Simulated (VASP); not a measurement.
Write the native input for VASP 6.6.1 that does the following.

```
Task                   : single point
Functional             : LDA
Potentials or basis    : VASP PAW LDA potentials, release 64 (Na_pv, H, F)
Cutoff                 : 520 eV
k mesh                 : 9 × 9 × 9
Occupations            : gaussian, width 0.05 eV
Spin                   : no spin polarisation
Dipole correction      : no
Further INCAR settings : ALGO = Normal; EDIFF = 1e-07; NBANDS = 19
```

The structure of NaHF2 lies in POSCAR:

```
NaHF2
1.0
    1.7284452171      0.9979183114      4.6388706988
   -1.7284452171      0.9979183114      4.6388706988
    0.0000000000     -1.9958366228      4.6388706988
Na H F
1 1 2
Direct
   -0.2236706935      0.1234620904      0.1002086031
    0.5000000000      0.5000000000      0.5000000000
    0.4100000000      0.4100000000      0.4100000000
    0.5900000000      0.5900000000      0.5900000000
```

This cell differs from its parent crystal: atom 1 (Na) moved by (-0.600, -0.300) A along x and y.

These files were run (other wordings do the same):

INCAR

```
SYSTEM = NaHF2
PREC = Accurate
ENCUT = 520
EDIFF = 1E-7
ISMEAR = 0
SIGMA = 0.05
LREAL = .FALSE.
LASPH = .TRUE.
NELM = 100
ALGO = Normal
ISIF = 2
LWAVE = .FALSE.
LCHARG = .FALSE.
NBANDS = 19
```

KPOINTS

```
regular mesh
0
G
  9 9 9
  0 0 0
```

Potentials or basis: VASP PAW LDA potentials, release 64 (Na_pv, H, F).

Command:

```console
$ cat potpaw_LDA.64/Na_pv/POTCAR potpaw_LDA.64/H/POTCAR potpaw_LDA.64/F/POTCAR > POTCAR
$ mpirun -np 1 vasp_std > vasp.out
```

Results of the run:

```json
{
  "Pressure": "5.3 GPa",
  "Largest force": "7.104 eV/Å",
  "Band gap on the k mesh": "6.31 eV (least direct gap 6.48 eV)"
}
```

Caveat: the cell differs from its parent crystal (atom 1 (Na) moved by (-0.600, -0.300) A along x and y); the stress differs along the axes, from -4 to 13 GPa; forces of over 1 eV/Å act on the atoms, so gaps and moduli don't describe the material at rest.

Run time: 4.9 min on 1 thread of AMD EPYC 9R45 96-Core Processor (Zen 5) (shared host), peak memory 0.38 GiB.
